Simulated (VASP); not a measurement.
Crystal: LiTlS2.

```
Li Tl S
1.0
     1.93187    1.11537    6.36091
    -1.93187    1.11537    6.36091
     0.00000   -2.23073    6.36091
Li Tl S
1 1 2
Direct
  0.00990 0.00990 0.00990
  0.48884 0.48884 0.48884
  0.36438 0.36438 0.36438
  0.88688 0.88688 0.88688
```

This cell differs from its parent crystal: strain -4.9%.

Base run:

- Program: VASP 6.6.1
- Functional: PBE
- Potentials or basis: VASP PAW PBE potentials, release 64 (Li_sv, Tl_d, S)
- Cutoff: 520 eV
- k mesh: 8 × 8 × 8
- Occupations: fermi-dirac, width 0.02 eV
- Spin: no spin polarisation

Its results: band gap on the k mesh 0.46 eV, direct; largest force 0.205 eV/Å.

Problem. The run is repeated on the same cell with these changes: functional from PBE to r2SCAN; occupations from fermi-dirac, width 0.02 eV to gaussian, width 0.01 eV. What comes out?

Solution. Band gap on the k mesh 0.78 eV, direct; largest force 0.039 eV/Å.

Caveats: spin-orbit coupling is left out, which moves the levels of the heavy elements; the PAW data sets were made with another functional, which shifts forces and pressure a little (some runs).

A k mesh can miss the band edges.

Wall times with 4 atoms in the input: PBE single point, 3.2 min; r2SCAN single point, 16 min. They ran on one MPI rank of Intel Xeon Platinum 8488C (Sapphire Rapids). Launch command: `mpirun -np 1 vasp_std > vasp.out`. The times give a sense of scale, and aren't a controlled comparison. The hosts were shared with other jobs.
